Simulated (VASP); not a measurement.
# LiSi16C16 (a cell with a defect) in VASP: notebook

Aim: see how the results for LiSi16C16 (a cell with a defect) move with the level of theory and the settings. Levels: LDA, PBE. Tasks: single point.

Everything below comes from runs of VASP 6.6.1. Logs are shortened: lines on timing, memory, paths and dates and some standing lists are left out, and cuts for length are marked.

## (1) The cell of the first run

The cell holds a defect, 33 atoms: a = 7.586 Å, b = 7.586 Å, c = 7.586 Å, α = 109.47°, β = 109.47°, γ = 109.47°.

## (2) Single point, LDA

INCAR

```
  PREC = Accurate
  ENCUT = 650
  EDIFF = 1E-6
  ISMEAR = -1
  SIGMA = 0.01
  LREAL = Auto
  LASPH = T
  NELM = 120
  ALGO = Normal
  ISIF = 2
  LWAVE = F
  LCHARG = F
  NBANDS = 88
  NELECT = 130.0
  GGA_COMPAT = F
```

KPOINTS

```
Automatic mesh
0
Gamma
  1 1 1
  0.25 0.25 0.25
```

POSCAR

```
LiSi16C16
1.0
   -4.3797050000      4.3797050000     -4.3797050000
    4.3797050000      4.3797050000      4.3797050000
    4.3797050000     -4.3797050000     -4.3797050000
Si C Li
16 16 1
Direct
   -0.0002882000     -0.0003085400      0.7521386200
   -0.0002847800      0.2491605800      0.5026148400
   -0.0002514000      0.5113227700      0.2788509300
   -0.0002854600      0.7504315500      0.0022343900
    0.2462674600      0.0005058400      0.5014209300
    0.2498213100      0.2498372200      0.2523320400
    0.2762122700      0.5113264100      0.0021170900
    0.2523882900      0.7539773400      0.7556606500
    0.4989244600      0.0005254100      0.2488085800
    0.5001669100      0.2491885600      0.0022270300
    0.5005018500      0.5013133500      0.7495999500
    0.4992732900      0.7487409500      0.5017813100
    0.7495955900     -0.0002673000      0.0022211500
    0.7231959600      0.2348009800      0.7255949400
    0.7470319900      0.5013000600      0.5029847100
    0.7531500000      0.7539400700      0.2548580500
   -0.0002915900     -0.0006007300      0.0022355400
   -0.0003002900      0.2505116400      0.7510851400
   -0.0002958200      0.5021654300      0.5139989100
   -0.0002927400      0.7502462900      0.2540331700
    0.2499612800      0.0012835500      0.7523897400
    0.2495502900      0.2510975300      0.5023178700
    0.2508398200      0.5016480900      0.2534283000
    0.2515703100      0.7503260600      0.0022423200
    0.4879999400     -0.0095581100      0.4905390100
    0.4997954700      0.2510953600      0.2520459900
    0.5113983100      0.5021432300      0.0022476500
    0.4996217700      0.7510004400      0.7519526100
    0.7498782500      0.0012574000      0.2524826800
    0.7485624300      0.2504943400      0.0022806600
    0.7478606700      0.4984651200      0.7503951500
    0.7494580200      0.7510301100      0.5021361500
   -0.0002977200      0.3993519300      0.0022406800
```

Potentials or basis: VASP PAW LDA potentials, release 64 (Si, C, Li_sv).

Command:

```bash
> cat potpaw_LDA.64/Si/POTCAR potpaw_LDA.64/C/POTCAR potpaw_LDA.64/Li_sv/POTCAR > POTCAR
> mpirun -np 1 vasp_std > vasp.out
```

OUTCAR:

```text
PREC = Accurate
   ENCUT = 650
   EDIFF = 1E-6
   ISMEAR = -1
   LREAL = Auto
   LASPH = T
   NELM = 120
   ISIF = 2
   NELECT = 130.0

 ion  position               nearest neighbor table
   1  1.000  1.000  0.752-  21 1.89  32 1.89  17 1.90  18 1.91   5 3.08  16 3.08   8 3.09  15 3.09
                             2 3.09   4 3.09   6 3.10  13 3.10  12 3.10  10 3.10
   2  1.000  0.249  0.503-  18 1.88  22 1.89  29 1.89  19 1.89   3 3.01   5 3.07  16 3.07   1 3.09
                             6 3.10  13 3.10  14 3.10   7 3.10  11 3.10   9 3.10   8 3.13  15 3.13
   3  1.000  0.511  0.279-  19 1.81  20 1.88  33 1.98  23 2.00  30 2.00   8 2.96  15 2.96   2 3.01
                             5 3.03  16 3.04  12 3.10  10 3.10
   4  1.000  0.750  0.002-  17 1.89  20 1.91  31 1.91  24 1.91  33 2.66   5 3.09  16 3.09   9 3.09
                            11 3.09   8 3.09  15 3.09   1 3.09   6 3.09  13 3.09
   5  0.246  0.001  0.501-  20 1.88  25 1.89  22 1.89  21 1.89  14 2.96   3 3.03  16 3.05   2 3.07
                             1 3.08   6 3.09   4 3.09   8 3.10  10 3.10  11 3.10  12 3.13   9 3.13
   6  0.250  0.250  0.252-  26 1.89  22 1.89  17 1.90  23 1.90  15 3.08  11 3.08   9 3.09   5 3.09
                            12 3.09   4 3.09   1 3.10  13 3.10   2 3.10  10 3.10
   7  0.276  0.511  0.002-  27 1.81  24 1.88  33 1.98  18 2.00  23 2.00  11 2.95  16 2.96  10 3.02
                             8 3.03   9 3.03   2 3.10  12 3.10
   8  0.252  0.754  0.756-  24 1.88  19 1.89  21 1.89  28 1.89   3 2.96   7 3.03   9 3.05  10 3.07
                            13 3.08   1 3.09   4 3.09  12 3.10   5 3.10  11 3.10   2 3.13  15 3.13
   9  0.499  0.001  0.249-  24 1.88  25 1.89  26 1.89  29 1.89  14 2.95   7 3.03   8 3.05  10 3.07
                            13 3.08   6 3.09   4 3.09  15 3.10   2 3.10  16 3.10  12 3.13   5 3.13
  10  0.500  0.249  0.002-  30 1.88  26 1.89  21 1.89  27 1.89   7 3.02   8 3.07   9 3.07  13 3.09
                             6 3.10   1 3.10   3 3.10  14 3.10  15 3.10   5 3.10  16 3.13  11 3.13
  11  0.501  0.501  0.750-  31 1.88  27 1.89  28 1.89  22 1.89   7 2.95  14 3.03  15 3.05  12 3.07
                             6 3.08  13 3.09   4 3.09   2 3.10   8 3.10   5 3.10  10 3.13  16 3.13
  12  0.499  0.749  0.502-  23 1.88  28 1.89  32 1.89  25 1.89  14 3.02  15 3.07  11 3.07   6 3.09
                             1 3.10  13 3.10   3 3.10   7 3.10   8 3.10  16 3.10   9 3.13   5 3.13
  13  0.750  1.000  0.002-  28 1.89  29 1.89  17 1.90  30 1.90   8 3.08   9 3.08  11 3.09  16 3.09
                            10 3.09   4 3.09   1 3.10   6 3.10   2 3.10  12 3.10
  14  0.723  0.235  0.726-  25 1.81  31 1.88  33 1.98  18 2.00  30 2.00   9 2.95   5 2.96  12 3.02
                            15 3.03  11 3.03   2 3.10  10 3.10
  15  0.747  0.501  0.503-  31 1.88  19 1.89  32 1.89  26 1.89   3 2.96  14 3.03  11 3.05  12 3.07
                             6 3.08   1 3.09   4 3.09  10 3.10  16 3.10   9 3.10   2 3.13   8 3.13
  16  0.753  0.754  0.255-  20 1.88  27 1.89  29 1.89  32 1.89   7 2.96   3 3.04   5 3.05   2 3.07
                             1 3.08  13 3.09   4 3.09  15 3.10  12 3.10   9 3.10  10 3.13  11 3.13
  17  1.000  0.999  0.002-   4 1.89   1 1.90   6 1.90  13 1.90
  18  1.000  0.251  0.751-  33 1.86   2 1.88   1 1.91  14 2.00   7 2.00
  19  1.000  0.502  0.514-   3 1.81  15 1.89   8 1.89   2 1.89
  20  1.000  0.750  0.254-  16 1.88   5 1.88   3 1.88   4 1.91
  21  0.250  0.001  0.752-   8 1.89  10 1.89   5 1.89   1 1.89
  22  0.250  0.251  0.502-   5 1.89   2 1.89  11 1.89   6 1.89
  23  0.251  0.502  0.253-  33 1.86  12 1.88   6 1.90   3 2.00   7 2.00
  24  0.252  0.750  0.002-   9 1.88   8 1.88   7 1.88   4 1.91
  25  0.488  0.990  0.491-  14 1.81   5 1.89   9 1.89  12 1.89
  26  0.500  0.251  0.252-   9 1.89  10 1.89  15 1.89   6 1.89
  27  0.511  0.502  0.002-   7 1.81  16 1.89  11 1.89  10 1.89
  28  0.500  0.751  0.752-  11 1.89  12 1.89   8 1.89  13 1.89
  29  0.750  0.001  0.252-  16 1.89   2 1.89   9 1.89  13 1.89
  30  0.749  0.250  0.002-  33 1.86  10 1.88  13 1.90   3 2.00  14 2.00
  31  0.748  0.498  0.750-  11 1.88  15 1.88  14 1.88   4 1.91
  32  0.749  0.751  0.502-  15 1.89  12 1.89  16 1.89   1 1.89
  33  1.000  0.399  0.002-  18 1.86  23 1.86  30 1.86   7 1.98  14 1.98   3 1.98   4 2.66

  LATTYP: Found a body centered cubic cell.
 ALAT       =     8.7594100000

  Lattice vectors:

 A1 = (  -4.3797050000,   4.3797050000,  -4.3797050000)
 A2 = (   4.3797050000,   4.3797050000,   4.3797050000)
 A3 = (   4.3797050000,  -4.3797050000,  -4.3797050000)

Analysis of symmetry for initial positions (statically):
=====================================================================
 Subroutine PRICEL returns:
 Original cell was already a primitive cell.

 Routine SETGRP: Setting up the symmetry group for a
 body centered cubic supercell.

 Subroutine GETGRP returns: Found  1 space group operations
 (whereof  1 operations were pure point group operations)
 out of a pool of 48 trial point group operations.

The static configuration has the point symmetry C_1 .

Analysis of symmetry for dynamics (positions and initial velocities):
=====================================================================
 Subroutine PRICEL returns:
 Original cell was already a primitive cell.

 Routine SETGRP: Setting up the symmetry group for a
 body centered cubic supercell.

 Subroutine GETGRP returns: Found  1 space group operations
 (whereof  1 operations were pure point group operations)
 out of a pool of 48 trial point group operations.

The dynamic configuration has the point symmetry C_1 .

 Subroutine INISYM returns: Found  1 space group operations
 (whereof  1 operations are pure point group operations),
 and found     1 'primitive' translations

----------------------------------------------------------------------------------------

                                     Primitive cell

  volume of cell :     336.0428

  direct lattice vectors                    reciprocal lattice vectors
    -4.379705000  4.379705000 -4.379705000     0.000000000  0.114162940 -0.114162940
     4.379705000  4.379705000  4.379705000     0.114162940  0.114162940  0.000000000
     4.379705000 -4.379705000 -4.379705000     0.114162940  0.000000000 -0.114162940

  length of vectors
     7.585871582  7.585871582  7.585871582     0.161450778  0.161450778  0.161450778

  position of ions in fractional coordinates (direct lattice)
     0.999711800  0.999691460  0.752138620
     0.999715220  0.249160580  0.502614840
     0.999748600  0.511322770  0.278850930
     0.999714540  0.750431550  0.002234390
     0.246267460  0.000505840  0.501420930
     0.249821310  0.249837220  0.252332040
[... 25 lines left out ...]
     0.749458020  0.751030110  0.502136150
     0.999702280  0.399351930  0.002240680

  ion indices of the primitive-cell ions
   primitive index   ion index
                 1           1
                 2           2
                 3           3
                 4           4
                 5           5
                 6           6
[... 25 lines left out ...]
                32          32
                33          33

----------------------------------------------------------------------------------------

 KPOINTS: Automatic mesh

Automatic generation of k-mesh.
 Grid dimensions read from file:
 generate k-points for:    1    1    1

 Generating k-lattice:

  Cartesian coordinates                     Fractional coordinates (reciprocal lattice)
     0.000000000  0.114162940 -0.114162940     1.000000000  0.000000000  0.000000000
     0.114162940  0.114162940  0.000000000     0.000000000  1.000000000  0.000000000
     0.114162940  0.000000000 -0.114162940     0.000000000  0.000000000  1.000000000

  Length of vectors
     0.161450778  0.161450778  0.161450778

  Shift w.r.t. Gamma in fractional coordinates (k-lattice)
     0.250000000  0.250000000  0.250000000

 Subroutine IBZKPT returns following result:
 ===========================================

 Found      1 irreducible k-points:

 Following reciprocal coordinates:
            Coordinates               Weight
  0.250000  0.250000  0.250000      2.000000
   k-points           NKPTS =      1   k-points in BZ     NKDIM =      1   number of bands    NBANDS=     88
   number of dos      NEDOS =    301   number of ions     NIONS =     33
   total plane-waves  NPLWV = 262144
   dimension x,y,z NGX =    64 NGY =   64 NGZ =   64
   dimension x,y,z NGXF=   128 NGYF=  128 NGZF=  128
   ions per type =              16  16   1
   NGX,Y,Z   is equivalent  to a cutoff of  14.03, 14.03, 14.03 a.u.
   NGXF,Y,Z  is equivalent  to a cutoff of  28.05, 28.05, 28.05 a.u.
 SYSTEM =  unknown system
   PREC   = accura    normal or accurate (medium, high low for compatibility)
   ISTART =      0    job   : 0-new  1-cont  2-samecut
   ICHARG =      2    charge: 1-file 2-atom 10-const
   ISPIN  =      1    spin polarized calculation?
   LNONCOLLINEAR =      F non collinear calculations
   LSORBIT =      F    spin-orbit coupling
   LASPH  =      T    aspherical Exc in radial PAW
   ENCUT  =  650.0 eV  47.77 Ry    6.91 a.u.  15.77 15.77 15.77*2*pi/ulx,y,z
   NELM   =    120;   NELMIN=  2; NELMDL= -5     # of ELM steps
   EDIFF  = 0.1E-05   stopping-criterion for ELM
   LREAL  =      T    real-space projection
   EDIFFG = 0.1E-04   stopping-criterion for IOM
   NSW    =      0    number of steps for IOM
   IBRION =     -1    ionic relax: 0-MD 1-quasi-New 2-CG
   NFREE  =      0    steps in history (QN), initial steepest desc. (CG)
   ISIF   =      2    stress and relaxation
   ISYM   =      2    0-nonsym 1-usesym 2-fastsym
   POTIM  = 0.5000    time-step for ionic-motion
   TEBEG  =    0.0;   TEEND  =   0.0 temperature during run
   PSTRESS=    0.0 pullay stress
   NELECT =     130.0000    total number of electrons
   NUPDOWN=      -1.0000    fix difference up-down
   EMIN   =  10.00;   EMAX   =-10.00  energy-range for DOS
   EFERMI =   0.00;   METHOD = LEGACY
   ISMEAR =    -1;   SIGMA  =   0.01  broadening in eV -4-tet -1-fermi 0-gaus
   EFERMI_NEDOS =   21; number of points for ismear=-14 and -15
   IALGO  =     38    algorithm
   IMIX   =      4    mixing-type and parameters
     AMIX     =   0.40;   BMIX     =  1.00
     AMIX_MAG =   1.60;   BMIX_MAG =  1.00
  volume/ion in A,a.u.               =      10.18        68.72
  Fermi-wavevector in a.u.,A,eV,Ry     =   1.192864  2.254187 19.360078  1.422926
  Thomas-Fermi vector in A             =   2.328892
   LORBIT       =      0    0 simple, 1 ext, 2 COOP (PROOUT), +10 PAW based schemes
   GGA     = CA    functional components
   LHFCALC =     F    Hartree Fock is set to
   AEXX    =    0.0000 exact exchange contribution
   IVDW    =     0    specifies the selected vdW correction
   LEPSILON=     F    determine dielectric tensor
   LRPA    =     F    only Hartree local field effects (RPA)
 non-spin polarized calculation
  energy-cutoff  :      650.00
  volume of cell :      336.04
 maximum number of plane-waves:     12644
 NGX is ok and might be reduce to    64

 number of electron     129.9999999 magnetization

 Free energy of the ion-electron system (eV)
  ---------------------------------------------------
  ext. energy  EPLUGINS =         0.00000000
  ---------------------------------------------------
  free energy    TOTEN  =      -272.87620317 eV

  energy without entropy =     -272.87620317  energy(sigma->0) =     -272.87620317

 E-fermi :   7.8135     XC(G=0): -11.5220

 val. band max:        7.4875683554   @ k =   0.2500   0.2500   0.2500
 cond. band min:      11.3333675931   @ k =   0.2500   0.2500   0.2500
 fundamental gap:      3.8457992377
 Fermi energy:         7.8134549211

 k-point     1 :       0.2500    0.2500    0.2500
  band No.  band energies     occupation
      1     -36.4542      2.00000
      2      -6.0200      2.00000
      3      -6.0196      2.00000
      4      -5.9803      2.00000
      5      -5.7771      2.00000
      6      -3.4071      2.00000
[... 69 lines left out ...]
     76      11.7403      0.00000
     77      12.3251      0.00000
 [bands above 77 left out]

------------------------ aborting loop because EDIFF is reached ----------------------------------------

  FORCE on cell =-STRESS in cart. coord.  units (eV):
  Direction    XX          YY          ZZ          XY          YZ          ZX
  --------------------------------------------------------------------------------------
  -------------------------------------------------------------------------------------
  Total      -17.4292560    -17.3930131    -17.4045657     -2.9474462     -2.9517566     -2.9450227
  in kB      -83.0988209    -82.9260231    -82.9811033    -14.0527690    -14.0733198    -14.0412142
  external PRESSURE =     -83.0019824 kB  Pullay stress =       0.0000000 kB

 VOLUME and BASIS-vectors are now :
 -----------------------------------------------------------------------------
  energy-cutoff  :      650.00
  volume of cell :      336.04
      direct lattice vectors                 reciprocal lattice vectors
    -4.379705000  4.379705000 -4.379705000     0.000000000  0.114162940 -0.114162940
     4.379705000  4.379705000  4.379705000     0.114162940  0.114162940  0.000000000
     4.379705000 -4.379705000 -4.379705000     0.114162940  0.000000000 -0.114162940

 POSITION                                       TOTAL-FORCE (eV/Angst)
 -----------------------------------------------------------------------------------
      3.29406      5.46265     -3.29423        -0.006867      0.003754      0.006088
     -1.08590      3.26840     -5.48851         0.017986     -0.005007     -0.003933
     -0.91788      5.39676     -3.36045        -0.016398      0.023453      0.028218
     -1.08200      7.65534     -1.10157        -0.014495     -0.007692     -0.005551
      1.11971     -1.11528     -3.27244        -0.014366     -0.006404      0.005705
      1.10521      1.08322     -1.10507        -0.006226     -0.001331     -0.001978
[... 25 lines left out ...]
      2.20609      4.37249     -2.19232        -0.002478     -0.003472     -0.001918
     -2.61954      6.11763     -2.63917         0.012477      0.001613     -0.020090
 -----------------------------------------------------------------------------------
    total drift:                                0.001369      0.018711      0.001586

  FREE ENERGIE OF THE ION-ELECTRON SYSTEM (eV)
  ---------------------------------------------------
  free  energy   TOTEN  =      -272.8762031675 eV

  energy  without entropy=     -272.8762031675  energy(sigma->0) =     -272.87620317
```

Wall time 1.7 min (1 thread of Intel Xeon 8481C, shared host); peak memory 0.45 GiB.

Results:

- Free energy: -272.8762 eV
- Largest force: 0.060 eV/Å

Forces on the atoms (eV/Å):
```
Si  -0.007  0.004  0.006
Si   0.018 -0.005 -0.004
Si  -0.016  0.023  0.028
Si  -0.014 -0.008 -0.006
Si  -0.014 -0.006  0.006
Si  -0.006 -0.001 -0.002
Si   0.032 -0.023  0.015
Si   0.006 -0.018 -0.003
Si  -0.004 -0.016 -0.001
Si  -0.002  0.014  0.003
Si  -0.005 -0.001 -0.016
Si  -0.002  0.001  0.016
Si  -0.007 -0.005 -0.001
Si   0.034  0.013 -0.022
Si   0.006 -0.005 -0.018
Si  -0.015  0.003 -0.004
C   -0.002 -0.003 -0.003
C    0.020 -0.015 -0.015
C   -0.033  0.036  0.035
C    0.022 -0.016 -0.017
C   -0.003 -0.002 -0.004
C   -0.002 -0.001  0.000
C   -0.021 -0.011  0.028
C   -0.017  0.017 -0.012
C    0.032  0.037 -0.028
C    0.000 -0.003 -0.001
C    0.032 -0.027  0.037
C    0.001 -0.001 -0.003
C   -0.002 -0.001  0.000
C   -0.020  0.032 -0.012
C   -0.017 -0.013  0.019
C   -0.002 -0.003 -0.002
Li   0.012  0.002 -0.020
```

Levels at points of the mesh, in eV from the Fermi level:
```
           k point  band 62  band 63  band 64  band 65  band 66  band 67  band 68  band 69
(0.25, 0.25, 0.25)    -0.33    -0.33    -0.33    -0.33     3.52     3.58     3.58     3.64
```

Caveat: the k points lie up to 1.01 Å⁻¹ apart, too coarse for converged energies, forces and pressures; the cell carries a net charge on a neutralising background, which shifts energy and pressure; the cell is charged against a uniform background, so pressure and absolute levels hang on convention.

(Continued in part 2 of 2.)
